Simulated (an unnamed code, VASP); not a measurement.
## BN in VASP and in the unnamed code

The input POSCAR:

```
BN
1.0
    2.5005825875      0.0000000000      0.0000000000
   -1.2502912938      2.1655680450      0.0000000000
    0.0000000000      0.0000000000      6.5236359444
B N
2 2
Direct
    0.3333333333      0.6666666667      0.2500000000
    0.6666666667      0.3333333333      0.7500000000
    0.3333333333      0.6666666667      0.7500000000
    0.6666666667      0.3333333333      0.2500000000
```

Contents of INCAR.step1:

```
  PREC = Accurate
  ENCUT = 520
  EDIFF = 1E-5
  ISMEAR = 0
  SIGMA = 0.01
  LREAL = False
  LASPH = True
  NELM = 100
  ALGO = Normal
  ISIF = 2
  LWAVE = True
  GGA = PE
  NBANDS = 16
  KPAR = 2
```

INCAR.step2

```
  PREC = Accurate
  ENCUT = 520
  EDIFF = 1E-6
  ISMEAR = 0
  SIGMA = 0.01
  LREAL = False
  LASPH = True
  NELM = 100
  ALGO = Normal
  ISIF = 2
  LWAVE = False
  LCHARG = True
  GGA = PE
  LHFCALC = True
  HFSCREEN = 0.2079
  PRECFOCK = Normal
  LVHAR = True
  ISTART = 1
  NBANDS = 16
  KPAR = 2
```

Contents of KPOINTS:

```
regular mesh
0
Gamma
  9 9 4
```

Input for the unnamed code:

```yaml
crystal:
  lattice:
    - [2.5005825875, 0.0, 0.0]
    - [-1.2502912938, 2.165568045, 0.0]
    - [0.0, 0.0, 6.5236359444]
  atoms:
    - { symbol: B, position: [0.3333333333, 0.6666666667, 0.25] }
    - { symbol: B, position: [0.6666666667, 0.3333333333, 0.75] }
    - { symbol: "N", position: [0.3333333333, 0.6666666667, 0.75] }
    - { symbol: "N", position: [0.6666666667, 0.3333333333, 0.25] }
kpoints:
  mp_grid: { grid: [9, 9, 4] }
  band_path:
    path:
      - [0.0, 0.0, 0.0]
      - [0.5, 0.0, 0.0]
      - [0.3333333333, 0.3333333333, 0.0]
      - [0.0, 0.0, 0.5]
      - [0.5, 0.0, 0.5]
      - [0.3333333333, 0.3333333333, 0.5]
      - [0.302083, 0.302083, 0.0]
      - [0.0, 0.5, 0.0]
    npoints: 1
hamiltonian:
  xc: hse06
scf:
  occupations: { method: fixed }
  n_extra_bands: 5
output:
  forces: true
  stress: true
  eigenvalues: true
```

Alike in both runs: task single point; functional HSE06; k mesh 9 × 9 × 4; no spin polarisation.

|  | VASP | unnamed code |
| --- | --- | --- |
| version | VASP 6.6.1 | unnamed code |
| potentials or method | VASP PAW PBE potentials, release 64 (B, N) | plane waves, PAW |
| plane-wave cutoff (eV) | 520 | 420 |
| occupations | gaussian, width 0.01 eV | fixed |
| valence electrons in the cell | 16 | 16 |

VASP gave:

* gap on the k mesh at the Fermi level (eV): 5.72
* pressure (GPa): -0.3
* traceless stress, the component that is largest in VASP (GPa): 3.09

Question: Estimate the unnamed code's values.

Answer: gap on the k mesh at the Fermi level (eV): 5.73; pressure (GPa): -0.5; traceless stress, the component that is largest in VASP (GPa): 3.48.

The unnamed code's warnings: stress exchange threshold loose, stress scf threshold loose.

Run times:

|  | VASP | unnamed code |
| --- | --- | --- |
| wall time | not given | 42 s |
| run on | 2 cores (one MPI rank each) | 2 threads |
| processor | Intel Xeon 6975P-C (Granite Rapids) | not recorded |
| launch command | `mpirun -np 2 vasp_std > vasp.out` | `dft run input.yaml --threads 2 --pin off --max-ram 2211MiB --backend cpu --events-out ev --progress --plain --runs-dir out` |

Each run was timed once on a host shared with other jobs, which can slow it. A time includes anything else that the run computed. The unnamed code was a development build.
